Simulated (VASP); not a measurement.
Crystal: Hf.

```
CELL_PARAMETERS angstrom
4.99339 0.00000 0.00000
-2.49669 4.32440 0.00000
0.00000 0.00000 4.89586
ATOMIC_POSITIONS crystal
Hf 0.00000 0.00000 0.25000
Hf 0.00000 0.00000 0.75000
Hf 0.33333 0.66667 0.75000
Hf 0.66667 0.33333 0.25000
```

```yaml
Program: VASP 6.6.1
Task: relaxation of cell and atoms
Functional: PBE
Potentials_or_basis: VASP PAW PBE potentials, release 64 (Hf_pv)
Cutoff: 600 eV
k_mesh: 6 × 6 × 4
Occupations: gaussian, width 0.1 eV
Spin: no spin polarisation
```

At the start: pressure 1.5 GPa; volume 26.43 Å³/atom.

Where does the relaxation end?

Over 5 steps the energy falls by 9.5 meV/atom and the volume is 26.83 Å³/atom (+1.5 %); space group P6_3/mmc (No. 194, to 0.1 Å) before and after.

Step by step:
```csv
step,energy change (eV),largest force (eV/Å),pressure (GPa),volume (Å³)
1,0.0000,0.0000,1.48,105.72
2,-0.0180,0.0000,-1.31,109.44
3,-0.0379,0.0000,-0.22,107.84
4,-0.0379,0.0000,-0.19,107.80
5,-0.0382,0.0000,0.10,107.32
```

Final structure:
```cif
data_structure
_symmetry_space_group_name_H-M 'P 1'
_symmetry_Int_Tables_number 1
_cell_length_a 4.9751
_cell_length_b 4.9751
_cell_length_c 5.0067
_cell_angle_alpha 90.000
_cell_angle_beta 90.000
_cell_angle_gamma 120.000
_cell_volume 107.32
loop_
_atom_site_label
_atom_site_type_symbol
_atom_site_fract_x
_atom_site_fract_y
_atom_site_fract_z
_atom_site_occupancy
Hf1 Hf 0.00000 0.00000 0.25000 1
Hf2 Hf 0.00000 0.00000 0.75000 1
Hf3 Hf 0.33333 0.66667 0.75000 1
Hf4 Hf 0.66667 0.33333 0.25000 1
```

Timing: the PBE cell relaxation behind this (4 atoms in its input) took 2.4 min of wall time on one MPI rank of Intel Xeon 6975P-C (Granite Rapids). The command was `mpirun -np 1 vasp_std > vasp.out`. The host was shared with other jobs.
